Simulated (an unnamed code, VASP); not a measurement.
## InP: VASP beside the unnamed code

Contents of INCAR:

```
PREC     = Accurate       # precision mode
ENCUT    = 500            # plane-wave cutoff, eV
EDIFF    = 1E-6           # SCF threshold, eV
ISMEAR   = 0              # smearing method
SIGMA    = 0.05           # smearing width, eV
LREAL    = False          # projectors in reciprocal space
LASPH    = True           # aspherical terms in the spheres
NELM     = 120            # most SCF steps
ALGO     = Normal         # electronic algorithm
ISIF     = 2              # what is computed and relaxed
LWAVE    = False          # write WAVECAR
LCHARG   = False          # write CHGCAR
GGA      = PE             # functional
NBANDS   = 46             # bands
GGA_COMPAT= False
```

The input KPOINTS:

```
Automatic mesh
0
Gamma
  6 6 6
```

File POSCAR:

```
InP
1.0
    5.8610000000      0.0000000000      0.0000000000
    0.0000000000     -5.8610000000      0.0000000000
    0.0000000000      0.0000000000     -5.8610000000
In P
4 4
Direct
    0.0271453721      0.5271453721      0.5000000000
    0.5000000000      0.0000000000      0.5000000000
    0.5000000000      0.5000000000      0.0000000000
    0.0000000000      0.0000000000      0.0000000000
    0.7500000000      0.7500000000      0.7500000000
    0.2500000000      0.2500000000      0.7500000000
    0.2500000000      0.7500000000      0.2500000000
    0.7500000000      0.2500000000      0.2500000000
```

Input for the unnamed code:

```yaml
crystal:
  lattice:
    - [5.861, 0.0, 0.0]
    - [0.0, -5.861, 0.0]
    - [0.0, 0.0, -5.861]
  atoms:
    - { symbol: In, position: [0.0271453721, 0.5271453721, 0.5] }
    - { symbol: In, position: [0.5, 0.0, 0.5] }
    - { symbol: In, position: [0.5, 0.5, 0.0] }
    - { symbol: In, position: [0.0, 0.0, 0.0] }
    - { symbol: P, position: [0.75, 0.75, 0.75] }
    - { symbol: P, position: [0.25, 0.25, 0.75] }
    - { symbol: P, position: [0.25, 0.75, 0.25] }
    - { symbol: P, position: [0.75, 0.25, 0.25] }
basis:
  ecutwfc: 420
kpoints:
  mp_grid: { grid: [6, 6, 6] }
hamiltonian:
  xc: pbe
scf:
  occupations: { method: gaussian, width: 0.05 }
output:
  forces: true
  stress: true
  eigenvalues: true
```

Alike in both runs: task single point; functional PBE; k mesh 6 × 6 × 6; occupations gaussian, width 0.05 eV; no spin polarisation.

```csv
,VASP,unnamed code
version,VASP 6.6.1,unnamed code
potentials or method,"VASP PAW PBE potentials, release 64 (In_d, P), cutoff 500 eV","scalar-relativistic, plane waves, PAW"
valence electrons in the cell,72,72
```

VASP gave:

| Item | Value |
| --- | --- |
| gap on the k mesh at the Fermi level (eV) | 0.58 |
| least direct gap on the mesh (eV) | 0.58 |
| pressure (GPa) | 3.7 |
| traceless stress, the component that is largest in VASP (GPa) | 1.16 |
| rms of the force components (eV/Å) | 0.586 |

Q: Which values does the unnamed code return?

A: gap on the k mesh at the Fermi level (eV): 0.58; least direct gap on the mesh (eV): 0.58; pressure (GPa): 3.7; traceless stress, the component that is largest in VASP (GPa): 1.18; rms of the force components (eV/Å): 0.591.

Atom by atom the forces differ by 0.005 eV/Å (rms over components).

Run times:

|  | VASP | unnamed code |
| --- | --- | --- |
| wall time | not given | 7.2 s |
| run on | 1 core | 2 threads |
| processor | Intel Xeon 8259CL | AMD EPYC 9R45 (Zen 5) |
| launch command | `mpirun -np 1 vasp_std > vasp.out` | `dft run input.yaml --threads 2 --pin off --max-ram 5120MiB --backend cpu --events-out ev --progress --plain --runs-dir out` |

Each time is that of a single run on a host shared with other jobs, which can slow it. A run may also have computed things that aren't shown. The unnamed code was a development build.
